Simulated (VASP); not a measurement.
TaTeS: single point with r2SCAN

System: TaTeS, a slab with vacuum.

```
Ta S Te
1.0
     3.48590    0.00000    0.00000
    -1.74295    3.01888    0.00000
     0.00000    0.00000   32.00000
Ta S Te
1 1 1
Direct
  0.00000 0.00000 0.50550
  0.33333 0.66667 0.55001
  0.33333 0.66667 0.44449
```

- Program: VASP 6.6.1
- Task: single point
- Functional: r2SCAN
- Potentials or basis: VASP PAW PBE potentials, release 64 (Ta_pv, S, Te)
- Cutoff: 440 eV
- k mesh: 15 × 15 × 1
- Occupations: gaussian, width 0.1 eV
- Spin: no spin polarisation
- Dipole correction: yes
- Further INCAR settings: ALGO = Normal; EDIFF = 1e-06; NBANDS = 18

```yaml
Largest_force: 0.159 eV/Å
Band_gap_on_the_k_mesh: zero (an odd number of electrons rules out a gap without spin polarisation)
```

Forces in eV/Å, atoms in the order of the input:
```
Ta   0.000  0.000 -0.082
S    0.000  0.000 -0.077
Te   0.000  0.000  0.159
```

Levels at points of the mesh, in eV from the Fermi level:
```csv
k point,band 9,band 10,band 11,band 12,band 13,band 14
"(0.00, 0.00, 0.00)",-2.39,-0.47,-0.47,1.00,3.18,3.18
```

It took 12 min on 1 thread of Intel Xeon 8259CL, on a shared host, peak memory 0.48 GiB.

Caveat: the PAW data sets were made with another functional, which shifts forces and pressure a little; spin-orbit coupling is left out, which moves the levels of the heavy elements; an odd number of electrons without spin polarisation forces a metal; a magnetic or distorted state may lie lower.
